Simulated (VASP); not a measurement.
# Sc5W (F-43m) in VASP: relaxation of cell and atoms with PBE

Aim: the relaxation of cell and atoms of Sc5W with PBE.

Program: VASP 6.6.1. These are calculated values, not measurements. Logs are shortened: lines on timing, memory, paths and dates and some standing lists are left out, and cuts for length are marked.

## 1. The cell of the first run

It takes space group F-43m (No. 216, cubic). The conventional cell has a = 7.929 Å, b = 7.929 Å, c = 7.929 Å, α = 90.00°, β = 90.00°, γ = 90.00°. Sc (site symmetry 3m) has 1 W at 1.98 Å and 3 Sc at 2.37 Å within 2.6 Å. Within 4.4 Å of Sc (site symmetry -43m) lie 12 Sc at 3.34 Å and 4 W at 3.43 Å. W (site symmetry -43m) has 4 Sc at 1.98 Å within 2.6 Å.

The cell was generated, and may not be a known phase.

## 2. Relaxation of cell and atoms, PBE

The input, INCAR:

```
SYSTEM = Sc5W
PREC     = Accurate       ! precision mode
ENCUT    = 600            ! plane-wave cutoff, eV
EDIFF    = 1E-6           ! SCF threshold, eV
ISMEAR   = 0              ! smearing method
SIGMA    = 0.1            ! smearing width, eV
LREAL    = .FALSE.        ! projectors in reciprocal space
LASPH    = .TRUE.         ! aspherical terms in the spheres
NELM     = 60             ! most SCF steps
ALGO     = Fast           ! electronic algorithm
ISIF     = 3              ! what is computed and relaxed
LWAVE    = .FALSE.        ! write WAVECAR
LCHARG   = .FALSE.        ! write CHGCAR
GGA      = PE             ! functional
IBRION   = 2              ! ionic algorithm
NSW      = 90             ! ionic steps
EDIFFG   = -0.04          ! ionic threshold
```

The input, KPOINTS:

```
regular mesh
0
G
  4 4 4
  0 0 0
```

The input, POSCAR:

```
Sc5W
1.0
    0.0000000000      3.9643148000      3.9643148000
    3.9643148000      0.0000000000      3.9643148000
    3.9643148000      3.9643148000      0.0000000000
Sc W
5 1
Direct
    0.3558961400      0.3558961400      0.3558961400
    0.3558961400      0.3558961400      0.9323115900
    0.3558961400      0.9323115900      0.3558961400
    0.9323115900      0.3558961400      0.3558961400
    0.7500000000      0.7500000000      0.7500000000
    0.5000000000      0.5000000000      0.5000000000
```

Potentials or basis: VASP PAW PBE potentials, release 64 (Sc_sv, W_sv).

Launch:

```sh
$ cat potpaw_PBE.64/Sc_sv/POTCAR potpaw_PBE.64/W_sv/POTCAR > POTCAR
$ mpirun -np 1 vasp_std > vasp.out
```

OUTCAR:

```text
SYSTEM = Sc5W
   PREC = Accurate
   ENCUT = 600
   EDIFF = 1E-6
   ISMEAR = 0
   LREAL = .FALSE.
   LASPH = .TRUE.
   NELM = 60
   ISIF = 3
   GGA = PE
   IBRION = 2
   NSW = 90
   EDIFFG = -0.04

 ion  position               nearest neighbor table
   1  0.356  0.356  0.356-   6 1.98   3 2.37   4 2.37   2 2.37   3 3.23   2 3.23   4 3.23   5 3.34
                             5 3.34   5 3.34
   2  0.356  0.356  0.932-   6 1.98   3 2.37   4 2.37   1 2.37   4 3.23   3 3.23   1 3.23   5 3.34
                             5 3.34   5 3.34
   3  0.356  0.932  0.356-   6 1.98   2 2.37   4 2.37   1 2.37   4 3.23   2 3.23   1 3.23   5 3.34
                             5 3.34   5 3.34
   4  0.932  0.356  0.356-   6 1.98   2 2.37   3 2.37   1 2.37   3 3.23   2 3.23   1 3.23   5 3.34
                             5 3.34   5 3.34
   5  0.750  0.750  0.750-   2 3.34   3 3.34   4 3.34   1 3.34   1 3.34   1 3.34   3 3.34   3 3.34
                             4 3.34   2 3.34   2 3.34   4 3.34   6 3.43   6 3.43   6 3.43   6 3.43
   6  0.500  0.500  0.500-   1 1.98   2 1.98   3 1.98   4 1.98   5 3.43   5 3.43   5 3.43   5 3.43

  LATTYP: Found a face centered cubic cell.
 ALAT       =     7.9286296000

  Lattice vectors:

 A1 = (   0.0000000000,   3.9643148000,   3.9643148000)
 A2 = (   3.9643148000,   0.0000000000,   3.9643148000)
 A3 = (   3.9643148000,   3.9643148000,   0.0000000000)

Analysis of symmetry for initial positions (statically):
=====================================================================
 Subroutine PRICEL returns:
 Original cell was already a primitive cell.

 Routine SETGRP: Setting up the symmetry group for a
 face centered cubic supercell.

 Subroutine GETGRP returns: Found 24 space group operations
 (whereof 24 operations were pure point group operations)
 out of a pool of 48 trial point group operations.

The static configuration has the point symmetry T_d .

Analysis of symmetry for dynamics (positions and initial velocities):
=====================================================================
 Subroutine PRICEL returns:
 Original cell was already a primitive cell.

 Routine SETGRP: Setting up the symmetry group for a
 face centered cubic supercell.

 Subroutine GETGRP returns: Found 24 space group operations
 (whereof 24 operations were pure point group operations)
 out of a pool of 48 trial point group operations.

The dynamic configuration has the point symmetry T_d .

 Subroutine INISYM returns: Found 24 space group operations
 (whereof 24 operations are pure point group operations),
 and found     1 'primitive' translations

----------------------------------------------------------------------------------------

                                     Primitive cell

  volume of cell :     124.6047

  direct lattice vectors                    reciprocal lattice vectors
     0.000000000  3.964314800  3.964314800    -0.126125201  0.126125201  0.126125201
     3.964314800  0.000000000  3.964314800     0.126125201 -0.126125201  0.126125201
     3.964314800  3.964314800  0.000000000     0.126125201  0.126125201 -0.126125201

  length of vectors
     5.606387756  5.606387756  5.606387756     0.218455256  0.218455256  0.218455256

  position of ions in fractional coordinates (direct lattice)
     0.355896140  0.355896140  0.355896140
     0.355896140  0.355896140  0.932311590
     0.355896140  0.932311590  0.355896140
     0.932311590  0.355896140  0.355896140
     0.750000000  0.750000000  0.750000000
     0.500000000  0.500000000  0.500000000

  ion indices of the primitive-cell ions
   primitive index   ion index
                 1           1
                 2           2
                 3           3
                 4           4
                 5           5
                 6           6

----------------------------------------------------------------------------------------

 KPOINTS: regular mesh

Automatic generation of k-mesh.
 Grid dimensions read from file:
 generate k-points for:    4    4    4

 Generating k-lattice:

  Cartesian coordinates                     Fractional coordinates (reciprocal lattice)
    -0.031531300  0.031531300  0.031531300     0.250000000  0.000000000  0.000000000
     0.031531300 -0.031531300  0.031531300     0.000000000  0.250000000  0.000000000
     0.031531300  0.031531300 -0.031531300     0.000000000  0.000000000  0.250000000

  Length of vectors
     0.054613814  0.054613814  0.054613814

  Shift w.r.t. Gamma in fractional coordinates (k-lattice)
     0.000000000  0.000000000  0.000000000

 Subroutine IBZKPT returns following result:
 ===========================================

 Found      8 irreducible k-points:

 Following reciprocal coordinates:
            Coordinates               Weight
  0.000000  0.000000  0.000000      1.000000
  0.250000  0.000000  0.000000      8.000000
  0.500000  0.000000  0.000000      4.000000
  0.250000  0.250000  0.000000      6.000000
  0.500000  0.250000  0.000000     24.000000
 -0.250000  0.250000  0.000000     12.000000
  0.500000  0.500000  0.000000      3.000000
 -0.250000  0.500000  0.250000      6.000000
   k-points           NKPTS =      8   k-points in BZ     NKDIM =      8   number of bands    NBANDS=     41
   number of dos      NEDOS =    301   number of ions     NIONS =      6
   total plane-waves  NPLWV = 110592
   dimension x,y,z NGX =    48 NGY =   48 NGZ =   48
   dimension x,y,z NGXF=    96 NGYF=   96 NGZF=   96
   ions per type =               5   1
   NGX,Y,Z   is equivalent  to a cutoff of  14.23, 14.23, 14.23 a.u.
   NGXF,Y,Z  is equivalent  to a cutoff of  28.47, 28.47, 28.47 a.u.
 SYSTEM =  Sc5W
   PREC   = accura    normal or accurate (medium, high low for compatibility)
   ISTART =      0    job   : 0-new  1-cont  2-samecut
   ICHARG =      2    charge: 1-file 2-atom 10-const
   ISPIN  =      1    spin polarized calculation?
   LNONCOLLINEAR =      F non collinear calculations
   LSORBIT =      F    spin-orbit coupling
   LASPH  =      T    aspherical Exc in radial PAW
   ENCUT  =  600.0 eV  44.10 Ry    6.64 a.u.  11.20 11.20 11.20*2*pi/ulx,y,z
   NELM   =     60;   NELMIN=  2; NELMDL= -5     # of ELM steps
   EDIFF  = 0.1E-05   stopping-criterion for ELM
   LREAL  =      F    real-space projection
   EDIFFG = -.4E-01   stopping-criterion for IOM
   NSW    =     90    number of steps for IOM
   IBRION =      2    ionic relax: 0-MD 1-quasi-New 2-CG
   NFREE  =      1    steps in history (QN), initial steepest desc. (CG)
   ISIF   =      3    stress and relaxation
   ISYM   =      2    0-nonsym 1-usesym 2-fastsym
   POTIM  = 0.5000    time-step for ionic-motion
   TEBEG  =    0.0;   TEEND  =   0.0 temperature during run
   PSTRESS=    0.0 pullay stress
   NELECT =      69.0000    total number of electrons
   NUPDOWN=      -1.0000    fix difference up-down
   EMIN   =  10.00;   EMAX   =-10.00  energy-range for DOS
   EFERMI =   0.00;   METHOD = LEGACY
   ISMEAR =     0;   SIGMA  =   0.10  broadening in eV -4-tet -1-fermi 0-gaus
   EFERMI_NEDOS =   21; number of points for ismear=-14 and -15
   IALGO  =     68    algorithm
   IMIX   =      4    mixing-type and parameters
     AMIX     =   0.40;   BMIX     =  1.00
     AMIX_MAG =   1.60;   BMIX_MAG =  1.00
  volume/ion in A,a.u.               =      20.77       140.15
  Fermi-wavevector in a.u.,A,eV,Ry     =   1.344352  2.540457 24.589576  1.807283
  Thomas-Fermi vector in A             =   2.472353
   LORBIT       =      0    0 simple, 1 ext, 2 COOP (PROOUT), +10 PAW based schemes
   GGA     = PE    functional components
   LHFCALC =     F    Hartree Fock is set to
   AEXX    =    0.0000 exact exchange contribution
   IVDW    =     0    specifies the selected vdW correction
   LEPSILON=     F    determine dielectric tensor
   LRPA    =     F    only Hartree local field effects (RPA)
 conjugate gradient relaxation of ions
 non-spin polarized calculation
 RMM-DIIS sequential band-by-band and
 Gauss-broadening in eV      SIGMA  =   0.10
  energy-cutoff  :      600.00
  volume of cell :      124.60
 maximum number of plane-waves:      4184
 NGX is ok and might be reduce to    48

--------------------------------------- Ionic step        1  -------------------------------------------

 number of electron      68.9999997 magnetization

 Free energy of the ion-electron system (eV)
  ---------------------------------------------------
  ext. energy  EPLUGINS =         0.00000000
  ---------------------------------------------------
  free energy    TOTEN  =       -25.00749434 eV

  energy without entropy =      -24.96763258  energy(sigma->0) =      -24.98756346

 E-fermi :   4.7064     XC(G=0): -10.3240

 val. band max:        4.6702942166   @ k =  -0.2500   0.5000   0.2500
 cond. band min:       4.7242824658   @ k =   0.5000   0.0000   0.0000
 fundamental gap:      0.0539882492
 Fermi energy:         4.7063759386

 k-point     1 :       0.0000    0.0000    0.0000
  band No.  band energies     occupation
      1     -69.1042      2.00000
      2     -45.1385      2.00000
      3     -44.3004      2.00000
      4     -43.9510      2.00000
      5     -43.9510      2.00000
      6     -43.9510      2.00000
[... 380 lines left out ...]
--------------------------------------- Ionic step        2  -------------------------------------------

 number of electron      69.0000009 magnetization

------------------------ aborting loop EDIFF was not reached (unconverged)  ----------------------------

  FORCE on cell =-STRESS in cart. coord.  units (eV):
  Direction    XX          YY          ZZ          XY          YZ          ZX
  --------------------------------------------------------------------------------------
  -------------------------------------------------------------------------------------
  Total        4.1873994      4.1873994      4.1873994      0.0000000      0.0000000     -0.0000000
  in kB       24.3309954     24.3309954     24.3309954      0.0000000      0.0000000     -0.0000000
  external PRESSURE =      24.3309954 kB  Pullay stress =       0.0000000 kB
[... 67 lines left out ...]
--------------------------------------- Ionic step        4  -------------------------------------------

 number of electron      69.0000001 magnetization

------------------------ aborting loop EDIFF was not reached (unconverged)  ----------------------------

  FORCE on cell =-STRESS in cart. coord.  units (eV):
  Direction    XX          YY          ZZ          XY          YZ          ZX
  --------------------------------------------------------------------------------------
  -------------------------------------------------------------------------------------
  Total       -3.9215057     -3.9215057     -3.9215057      0.0000000     -0.0000000      0.0000000
  in kB      -25.3830797    -25.3830797    -25.3830797      0.0000000     -0.0000000      0.0000000
  external PRESSURE =     -25.3830797 kB  Pullay stress =       0.0000000 kB
[... 107 lines left out ...]
--------------------------------------- Ionic step        7  -------------------------------------------

 number of electron      69.0000005 magnetization

 Free energy of the ion-electron system (eV)
  ---------------------------------------------------
  ext. energy  EPLUGINS =         0.00000000
  ---------------------------------------------------
  free energy    TOTEN  =       -34.66078667 eV

  energy without entropy =      -34.60925413  energy(sigma->0) =      -34.63502040

 E-fermi :   1.4282     XC(G=0):  -7.9264

 val. band max:        1.4213520955   @ k =   0.5000   0.2500   0.0000
 cond. band min:       1.4663255087   @ k =  -0.2500   0.5000   0.2500
 fundamental gap:      0.0449734133
 Fermi energy:         1.4282128145

 k-point     1 :       0.0000    0.0000    0.0000
  band No.  band energies     occupation
      1     -71.3538      2.00000
      2     -49.8118      2.00000
      3     -48.1902      2.00000
      4     -48.1626      2.00000
      5     -48.1626      2.00000
      6     -48.1626      2.00000
[... 374 lines left out ...]
  FREE ENERGIE OF THE ION-ELECTRON SYSTEM (eV)
  ---------------------------------------------------
  free  energy   TOTEN  =       -34.6607866689 eV

  energy  without entropy=      -34.6092541295  energy(sigma->0) =      -34.63502040

 reached required accuracy - stopping structural energy minimisation
```

Wall time 25 min (1 thread of AMD EPYC 7R13 (Zen 3), shared host); peak memory 0.33 GiB.

What came out:

* Free energy: -34.6608 eV
* Relaxed volume: 38.26 Å³/atom
* Relaxed cell: a = 6.873 Å, b = 6.873 Å, c = 6.873 Å, α = 60.00°, β = 60.00°, γ = 60.00°
* Space group after relaxing (to 0.1 Å): F-43m (No. 216)
* Energy gained by relaxing: 1608.9 meV/atom
* Ionic steps: 7
* Pressure after relaxing: -0.1 GPa
* Largest force after relaxing: 0.019 eV/Å
* Band gap on the k mesh: zero (an odd number of electrons rules out a gap without spin polarisation)

Forces on the atoms (eV/Å):
```
Sc   0.011  0.011  0.011
Sc  -0.011 -0.011  0.011
Sc  -0.011  0.011 -0.011
Sc   0.011 -0.011 -0.011
Sc   0.000  0.000  0.000
W    0.000  0.000  0.000
```

The path:
```csv
step,energy change (eV),largest force (eV/Å),pressure (GPa),volume (Å³)
1,0.0000,3.7686,48.48,124.60
2,-5.5118,4.2843,2.43,275.74
3,-5.4993,4.3796,-2.81,279.42
4,-8.8864,2.1710,-2.54,247.53
5,-9.5557,0.9625,1.36,223.94
6,-9.6448,0.2600,-0.39,231.11
7,-9.6533,0.0191,-0.06,229.55
```

Final structure:
```
CELL_PARAMETERS angstrom
0.00000 4.85979 4.85979
4.85979 0.00000 4.85979
4.85979 4.85979 0.00000
ATOMIC_POSITIONS crystal
Sc 0.36157 0.36157 0.36157
Sc 0.36157 0.36157 0.91529
Sc 0.36157 0.91529 0.36157
Sc 0.91529 0.36157 0.36157
Sc 0.75000 0.75000 0.75000
W 0.50000 0.50000 0.50000
```

Caveat: the volume moved by over 15 % at a fixed basis, so the end points are rough; spin-orbit coupling is left out, which moves the levels of the heavy elements.

The gap in the log of VASP goes by the Fermi energy; the results here count the filled bands.